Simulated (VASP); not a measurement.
Wanted: the native input for a VASP 6.6.1 run.

```yaml
Task: relaxation of cell and atoms
Functional: LDA
Potentials_or_basis: VASP PAW LDA potentials, release 64 (Pt)
Cutoff: 500 eV
k_mesh: 19 × 19 × 19
Occupations: fermi-dirac, width 0.05 eV
Spin: no spin polarisation
Dipole_correction: no
Further_INCAR_settings: ALGO = Normal; EDIFF = 1e-07; IBRION = 2; EDIFFG = -0.005; NSW = 60; ISIF = 3
```

The structure of Pt lies in POSCAR:

```
Pt
1.0
    0.0000000000      1.9613408845      1.9613408845
    1.9613408845      0.0000000000      1.9613408845
    1.9613408845      1.9613408845      0.0000000000
Pt
1
Direct
    0.0000000000      0.0000000000      0.0000000000
```

These files were run (other wordings do the same):

INCAR

```
  PREC = Accurate
  ENCUT = 500
  EDIFF = 1E-7
  ISMEAR = -1
  SIGMA = 0.05
  LREAL = False
  LASPH = True
  NELM = 120
  ALGO = Normal
  ISIF = 3
  LWAVE = False
  LCHARG = False
  GGA = CA
  IBRION = 2
  NSW = 60
  EDIFFG = -0.005
  GGA_COMPAT = False
  NELMIN = 4
```

KPOINTS

```
Automatic mesh
0
Gamma
  19 19 19
```

Potentials or basis: VASP PAW LDA potentials, release 64 (Pt).

Launch:

```bash
$ cat potpaw_LDA.64/Pt/POTCAR > POTCAR
$ mpirun -np 1 vasp_std > vasp.out
```

It gave:

```yaml
Relaxed_volume: 14.80 Å³/atom
Relaxed_cell: a = 2.756 Å, b = 2.756 Å, c = 2.756 Å, α = 60.00°, β = 60.00°, γ = 60.00°
Space_group_after_relaxing_to_0.1_Å: Fm-3m (No. 225)
Energy_gained_by_relaxing: 5.3 meV/atom
Ionic_steps: 4
Pressure_after_relaxing: 0.0 GPa
Band_gap_on_the_k_mesh: zero (bands 5 and 6 overlap by 2.27 eV)
```

Caveat: spin-orbit coupling is left out, which moves the levels of the heavy elements.

It took 53 s on 1 thread of Intel Xeon 8481C, with other jobs on the host, peak memory 0.15 GiB.
